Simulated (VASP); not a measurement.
# LiTa (Pm-3m) in VASP: a series of runs

LiTa is run at these levels: PBE; tasks: relaxation of volume and atoms at fixed shape, single point.

Program: VASP 6.6.1. These are calculated values, not measurements. Logs are shortened: lines on timing, memory, paths and dates and some standing lists are left out, and cuts for length are marked.

## (1) The cell of the first run

Symmetry: Pm-3m, No. 221, cubic system. The conventional cell has a = 3.405 Å, b = 3.405 Å, c = 3.405 Å, α = 90.00°, β = 90.00°, γ = 90.00°. Within 3.9 Å of Ta (site symmetry m-3m) lie 8 Li at 2.95 Å and 6 Ta at 3.40 Å. Li (site symmetry m-3m) has 8 Ta at 2.95 Å and 6 Li at 3.40 to 3.41 Å within 3.9 Å.

## (2) Relaxation of volume and atoms at fixed shape, PBE

INCAR reads:

```
SYSTEM = LiTa
  PREC = Accurate
  ENCUT = 600
  EDIFF = 1E-7
  ISMEAR = -1
  SIGMA = 0.1
  LREAL = .FALSE.
  LASPH = .TRUE.
  NELM = 60
  ALGO = Normal
  ISIF = 8
  LWAVE = .FALSE.
  LCHARG = .FALSE.
  GGA = PE
  IBRION = 2
  NSW = 80
  EDIFFG = -0.02
```

KPOINTS reads:

```
Automatic mesh
0
G
  12 12 12
  0 0 0
```

POSCAR reads:

```
LiTa
1.0
    3.4050000000      0.0000000000      0.0000000000
    0.0000000000      3.4050000000      0.0000000000
    0.0000000000      0.0000000000      3.4050000000
Ta Li
1 1
Direct
    0.0000000000      0.0000000000      0.0000000000
    0.5000000000      0.5000000000      0.5000000000
```

Potentials or basis: VASP PAW PBE potentials, release 64 (Ta_pv, Li_sv).

On the command line:

```sh
cat potpaw_PBE.64/Ta_pv/POTCAR potpaw_PBE.64/Li_sv/POTCAR > POTCAR
mpirun -np 1 vasp_std > vasp.out
```

OUTCAR:

```text
SYSTEM = LiTa
   PREC = Accurate
   ENCUT = 600
   EDIFF = 1E-7
   ISMEAR = -1
   LREAL = .FALSE.
   LASPH = .TRUE.
   NELM = 60
   ISIF = 8
   GGA = PE
   IBRION = 2
   NSW = 80
   EDIFFG = -0.02

 ion  position               nearest neighbor table
   1  0.000  0.000  0.000-   2 2.95   2 2.95   2 2.95   2 2.95   2 2.95   2 2.95   2 2.95   2 2.95

   2  0.500  0.500  0.500-   1 2.95   1 2.95   1 2.95   1 2.95   1 2.95   1 2.95   1 2.95   1 2.95

  LATTYP: Found a simple cubic cell.
 ALAT       =     3.4050000000

  Lattice vectors:

 A1 = (   3.4050000000,   0.0000000000,   0.0000000000)
 A2 = (   0.0000000000,   3.4050000000,   0.0000000000)
 A3 = (   0.0000000000,   0.0000000000,   3.4050000000)

Analysis of symmetry for initial positions (statically):
=====================================================================
 Subroutine PRICEL returns:
 Original cell was already a primitive cell.

 Routine SETGRP: Setting up the symmetry group for a
 simple cubic supercell.

 Subroutine GETGRP returns: Found 48 space group operations
 (whereof 48 operations were pure point group operations)
 out of a pool of 48 trial point group operations.

The static configuration has the point symmetry O_h .

Analysis of symmetry for dynamics (positions and initial velocities):
=====================================================================
 Subroutine PRICEL returns:
 Original cell was already a primitive cell.

 Routine SETGRP: Setting up the symmetry group for a
 simple cubic supercell.

 Subroutine GETGRP returns: Found 48 space group operations
 (whereof 48 operations were pure point group operations)
 out of a pool of 48 trial point group operations.

The dynamic configuration has the point symmetry O_h .

 Subroutine INISYM returns: Found 48 space group operations
 (whereof 48 operations are pure point group operations),
 and found     1 'primitive' translations

----------------------------------------------------------------------------------------

                                     Primitive cell

  volume of cell :      39.4777

  direct lattice vectors                    reciprocal lattice vectors
     3.405000000  0.000000000  0.000000000     0.293685756  0.000000000  0.000000000
     0.000000000  3.405000000  0.000000000     0.000000000  0.293685756  0.000000000
     0.000000000  0.000000000  3.405000000     0.000000000  0.000000000  0.293685756

  length of vectors
     3.405000000  3.405000000  3.405000000     0.293685756  0.293685756  0.293685756

  position of ions in fractional coordinates (direct lattice)
     0.000000000  0.000000000  0.000000000
     0.500000000  0.500000000  0.500000000

  ion indices of the primitive-cell ions
   primitive index   ion index
                 1           1
                 2           2

----------------------------------------------------------------------------------------

 KPOINTS: Automatic mesh

Automatic generation of k-mesh.
 Grid dimensions read from file:
 generate k-points for:   12   12   12

 Generating k-lattice:

  Cartesian coordinates                     Fractional coordinates (reciprocal lattice)
     0.024473813  0.000000000  0.000000000     0.083333333  0.000000000  0.000000000
     0.000000000  0.024473813  0.000000000     0.000000000  0.083333333  0.000000000
     0.000000000  0.000000000  0.024473813     0.000000000  0.000000000  0.083333333

  Length of vectors
     0.024473813  0.024473813  0.024473813

  Shift w.r.t. Gamma in fractional coordinates (k-lattice)
     0.000000000  0.000000000  0.000000000

 Subroutine IBZKPT returns following result:
 ===========================================

 Found     84 irreducible k-points:

 Following reciprocal coordinates:
            Coordinates               Weight
  0.000000  0.000000  0.000000      1.000000
  0.083333  0.000000  0.000000      6.000000
  0.166667  0.000000  0.000000      6.000000
  0.250000  0.000000  0.000000      6.000000
  0.333333  0.000000  0.000000      6.000000
  0.416667  0.000000  0.000000      6.000000
[... 16 lines left out ...]
  0.333333  0.333333  0.000000     12.000000
  0.416667  0.333333  0.000000     24.000000
 [... further k-points ...]
   k-points           NKPTS =     84   k-points in BZ     NKDIM =     84   number of bands    NBANDS=     11
   number of dos      NEDOS =    301   number of ions     NIONS =      2
   total plane-waves  NPLWV =  21952
   dimension x,y,z NGX =    28 NGY =   28 NGZ =   28
   dimension x,y,z NGXF=    56 NGYF=   56 NGZF=   56
   ions per type =               1   1
   NGX,Y,Z   is equivalent  to a cutoff of  13.67, 13.67, 13.67 a.u.
   NGXF,Y,Z  is equivalent  to a cutoff of  27.34, 27.34, 27.34 a.u.
 SYSTEM =  LiTa
   PREC   = accura    normal or accurate (medium, high low for compatibility)
   ISTART =      0    job   : 0-new  1-cont  2-samecut
   ICHARG =      2    charge: 1-file 2-atom 10-const
   ISPIN  =      1    spin polarized calculation?
   LNONCOLLINEAR =      F non collinear calculations
   LSORBIT =      F    spin-orbit coupling
   LASPH  =      T    aspherical Exc in radial PAW
   ENCUT  =  600.0 eV  44.10 Ry    6.64 a.u.   6.80  6.80  6.80*2*pi/ulx,y,z
   NELM   =     60;   NELMIN=  2; NELMDL= -5     # of ELM steps
   EDIFF  = 0.1E-06   stopping-criterion for ELM
   LREAL  =      F    real-space projection
   EDIFFG = -.2E-01   stopping-criterion for IOM
   NSW    =     80    number of steps for IOM
   IBRION =      2    ionic relax: 0-MD 1-quasi-New 2-CG
   NFREE  =      1    steps in history (QN), initial steepest desc. (CG)
   ISIF   =      8    stress and relaxation
   ISYM   =      2    0-nonsym 1-usesym 2-fastsym
   POTIM  = 0.5000    time-step for ionic-motion
   TEBEG  =    0.0;   TEEND  =   0.0 temperature during run
   PSTRESS=    0.0 pullay stress
   NELECT =      14.0000    total number of electrons
   NUPDOWN=      -1.0000    fix difference up-down
   EMIN   =  10.00;   EMAX   =-10.00  energy-range for DOS
   EFERMI =   0.00;   METHOD = LEGACY
   ISMEAR =    -1;   SIGMA  =   0.10  broadening in eV -4-tet -1-fermi 0-gaus
   EFERMI_NEDOS =   21; number of points for ismear=-14 and -15
   IALGO  =     38    algorithm
   IMIX   =      4    mixing-type and parameters
     AMIX     =   0.40;   BMIX     =  1.00
     AMIX_MAG =   1.60;   BMIX_MAG =  1.00
  volume/ion in A,a.u.               =      19.74       133.20
  Fermi-wavevector in a.u.,A,eV,Ry     =   1.158778  2.189774 18.269460  1.342767
  Thomas-Fermi vector in A             =   2.295377
   LORBIT       =      0    0 simple, 1 ext, 2 COOP (PROOUT), +10 PAW based schemes
   GGA     = PE    functional components
   LHFCALC =     F    Hartree Fock is set to
   AEXX    =    0.0000 exact exchange contribution
   IVDW    =     0    specifies the selected vdW correction
   LEPSILON=     F    determine dielectric tensor
   LRPA    =     F    only Hartree local field effects (RPA)
 conjugate gradient relaxation of ions
 non-spin polarized calculation
  energy-cutoff  :      600.00
  volume of cell :       39.48
 maximum number of plane-waves:      1357
 NGX is ok and might be reduce to    28

--------------------------------------- Ionic step        1  -------------------------------------------

 number of electron      13.9999998 magnetization

 Free energy of the ion-electron system (eV)
  ---------------------------------------------------
  ext. energy  EPLUGINS =         0.00000000
  ---------------------------------------------------
  free energy    TOTEN  =       -11.79958145 eV

  energy without entropy =      -11.74671409  energy(sigma->0) =      -11.77314777

 E-fermi :   2.6020     XC(G=0):  -9.9277

 val. band max:        2.5450944246   @ k =   0.4167   0.3333   0.0833
 cond. band min:       2.6251692045   @ k =   0.4167   0.4167   0.0833
 fundamental gap:      0.0800747800
 Fermi energy:         2.6019672385

 k-point     1 :       0.0000    0.0000    0.0000
  band No.  band energies     occupation
      1     -42.1392      2.00000
      2     -32.3420      2.00000
      3     -32.3420      2.00000
      4     -32.3420      2.00000
      5      -3.2013      2.00000
      6       1.2526      2.00000
      7       1.2526      2.00000
      8       5.0337      0.00000
      9       5.0337      0.00000
     10       5.0337      0.00000
     11       8.9456      0.00000

 k-point     2 :       0.0833    0.0000    0.0000
  band No.  band energies     occupation
      1     -42.1390      2.00000
      2     -32.3508      2.00000
      3     -32.3413      2.00000
      4     -32.3413      2.00000
      5      -3.1029      2.00000
      6       1.2839      2.00000
      7       1.2991      2.00000
      8       4.8534      0.00000
      9       4.8534      0.00000
     10       5.0449      0.00000
     11       8.6469      0.00000

 k-point     3 :       0.1667    0.0000    0.0000
  band No.  band energies     occupation
      1     -42.1386      2.00000
      2     -32.3748      2.00000
      3     -32.3393      2.00000
      4     -32.3393      2.00000
      5      -2.8237      2.00000
      6       1.3714      1.99999
      7       1.4222      1.99998
      8       4.4407      0.00000
      9       4.4407      0.00000
     10       5.0759      0.00000
     11       7.9670      0.00000
[... 343 lines left out ...]
 VOLUME and BASIS-vectors are now :
 -----------------------------------------------------------------------------
  energy-cutoff  :      600.00
  volume of cell :       29.05
      direct lattice vectors                 reciprocal lattice vectors
     3.074115326  0.000000000  0.000000000     0.325296840  0.000000000  0.000000000
     0.000000000  3.074115326  0.000000000     0.000000000  0.325296840  0.000000000
     0.000000000  0.000000000  3.074115326     0.000000000  0.000000000  0.325296840

 POSITION                                       TOTAL-FORCE (eV/Angst)
 -----------------------------------------------------------------------------------
      0.00000      0.00000      0.00000         0.000000      0.000000      0.000000
      1.53706      1.53706      1.53706         0.000000      0.000000      0.000000
 -----------------------------------------------------------------------------------
    total drift:                                0.000000      0.000000      0.000000

  FREE ENERGIE OF THE ION-ELECTRON SYSTEM (eV)
  ---------------------------------------------------
  free  energy   TOTEN  =       -12.3938799356 eV

  energy  without entropy=      -12.3562769643  energy(sigma->0) =      -12.37507845

--------------------------------------- Ionic step        3  -------------------------------------------

 number of electron      13.9999997 magnetization

 Free energy of the ion-electron system (eV)
  ---------------------------------------------------
  ext. energy  EPLUGINS =         0.00000000
  ---------------------------------------------------
  free energy    TOTEN  =       -12.40618164 eV

  energy without entropy =      -12.36757205  energy(sigma->0) =      -12.38687684

 E-fermi :   4.3128     XC(G=0): -11.0913

 val. band max:        4.3029540229   @ k =   0.4167   0.1667   0.1667
 cond. band min:       4.3143394365   @ k =   0.4167   0.4167   0.0833
 fundamental gap:      0.0113854135
 Fermi energy:         4.3127880431

 k-point     1 :       0.0000    0.0000    0.0000
  band No.  band energies     occupation
      1     -40.1813      2.00000
      2     -29.9986      2.00000
      3     -29.9986      2.00000
      4     -29.9986      2.00000
      5      -2.2955      2.00000
      6       2.3293      2.00000
      7       2.3293      2.00000
      8       7.8488      0.00000
      9       7.8488      0.00000
     10       7.8488      0.00000
     11      11.7847      0.00000

 k-point     2 :       0.0833    0.0000    0.0000
  band No.  band energies     occupation
      1     -40.1810      2.00000
      2     -30.0229      2.00000
      3     -29.9964      2.00000
      4     -29.9964      2.00000
      5      -2.1743      2.00000
      6       2.3738      2.00000
      7       2.4100      2.00000
      8       7.5363      0.00000
      9       7.5363      0.00000
     10       7.8668      0.00000
     11      11.5199      0.00000

 k-point     3 :       0.1667    0.0000    0.0000
  band No.  band energies     occupation
      1     -40.1802      2.00000
      2     -30.0890      2.00000
      3     -29.9906      2.00000
      4     -29.9906      2.00000
      5      -1.8415      2.00000
      6       2.4991      2.00000
      7       2.6401      2.00000
      8       6.8714      0.00000
      9       6.8714      0.00000
     10       7.9163      0.00000
     11      10.9202      0.00000
[... 307 lines left out ...]
 VOLUME and BASIS-vectors are now :
 -----------------------------------------------------------------------------
  energy-cutoff  :      600.00
  volume of cell :       30.05
      direct lattice vectors                 reciprocal lattice vectors
     3.108924534  0.000000000  0.000000000     0.321654639  0.000000000  0.000000000
     0.000000000  3.108924534  0.000000000     0.000000000  0.321654639  0.000000000
     0.000000000  0.000000000  3.108924534     0.000000000  0.000000000  0.321654639

 POSITION                                       TOTAL-FORCE (eV/Angst)
 -----------------------------------------------------------------------------------
      0.00000      0.00000      0.00000         0.000000      0.000000      0.000000
      1.55446      1.55446      1.55446         0.000000      0.000000      0.000000
 -----------------------------------------------------------------------------------
    total drift:                                0.000000      0.000000      0.000000

  FREE ENERGIE OF THE ION-ELECTRON SYSTEM (eV)
  ---------------------------------------------------
  free  energy   TOTEN  =       -12.4061816424 eV

  energy  without entropy=      -12.3675720453  energy(sigma->0) =      -12.38687684

 reached required accuracy - stopping structural energy minimisation
```

Run time: 34 s. Hardware: 1 thread of Intel Xeon 8481C, shared host; peak memory 0.2 GiB.

What came out:

```yaml
Free_energy: -12.4062 eV
Relaxed_volume: 15.02 Å³/atom
Relaxed_cell: a = 3.109 Å, b = 3.109 Å, c = 3.109 Å, α = 90.00°, β = 90.00°, γ = 90.00°
Space_group_after_relaxing_to_0.1_Å: Pm-3m (No. 221)
Energy_gained_by_relaxing: 303.3 meV/atom
Ionic_steps: 3
Pressure_after_relaxing: 0.1 GPa
Band_gap_on_the_k_mesh: zero (bands 7 and 8 overlap by 1.50 eV)
```

The path:
```csv
step,energy change (eV),largest force (eV/Å),pressure (GPa),volume (Å³)
1,0.0000,0.0000,-16.35,39.48
2,-0.5943,0.0000,3.94,29.05
3,-0.6066,0.0000,0.11,30.05
```

Final structure:
```
Ta Li
1.0
     3.10892    0.00000    0.00000
     0.00000    3.10892    0.00000
     0.00000    0.00000    3.10892
Ta Li
1 1
Direct
  0.00000 0.00000 0.00000
  0.50000 0.50000 0.50000
```

Caveat: the cutoff is under 1.25 times the usual one of these potentials, so pressure, stress and relaxed cells hold a basis-set (Pulay) error; the volume moved by over 15 % at a fixed basis, so the end points are rough; spin-orbit coupling is left out, which moves the levels of the heavy elements.

## (3) Single point, PBE

This run uses another cell than the first one, of 15.07 Å³/atom.

INCAR reads:

```
ALGO = Normal
EDIFF = 1E-6
ENCUT = 520
GGA = PE
ISIF = 2
ISMEAR = -1
LASPH = True
LCHARG = True
LELF = True
LREAL = False
LVHAR = True
LWAVE = False
NBANDS = 14
NELM = 100
PREC = Accurate
SIGMA = 0.1
```

KPOINTS reads:

```
k-points
0
Gamma
  12 12 12
```

POSCAR reads:

```
LiTa
1.0
    3.1118217840      0.0000000000      0.0000000000
    0.0000000000      3.1118217840      0.0000000000
    0.0000000000      0.0000000000      3.1118217840
Ta Li
1 1
Direct
    0.0000000000      0.0000000000      0.0000000000
    0.5000000000      0.5000000000      0.5000000000
```

Potentials or basis: VASP PAW PBE potentials, release 64 (Ta_pv, Li_sv).

On the command line:

```sh
cat potpaw_PBE.64/Ta_pv/POTCAR potpaw_PBE.64/Li_sv/POTCAR > POTCAR
mpirun -np 1 vasp_std > vasp.out
```

It took 10 s on 1 thread of Intel Xeon 8481C, shared host; peak memory 0.16 GiB.

It converged, with:

```
Free energy            : -12.3942 eV
Band gap on the k mesh : zero (bands 7 and 8 overlap by 1.49 eV)
```

Levels at points of the mesh, in eV from the Fermi level:
```csv
k point,band 3,band 4,band 5,band 6,band 7,band 8,band 9,band 10,band 11,band 12
"(0.00, 0.00, 0.00)",-34.32,-34.32,-6.59,-1.98,-1.98,3.52,3.52,3.52,7.46,7.46
"(0.50, 0.00, 0.00)",-34.29,-34.29,-4.75,-1.22,-0.70,0.85,0.85,3.80,5.57,10.12
"(0.50, 0.50, 0.00)",-34.64,-34.26,-2.66,-1.79,0.71,0.71,1.65,1.65,5.24,7.57
"(0.50, 0.50, 0.50)",-34.59,-34.59,-2.67,-2.67,-2.67,5.40,5.40,6.09,6.09,6.09
```

Caveat: the cutoff is under 1.25 times the usual one of these potentials, so pressure, stress and relaxed cells hold a basis-set (Pulay) error; spin-orbit coupling is left out, which moves the levels of the heavy elements.

(Continued in part 2 of 2.)
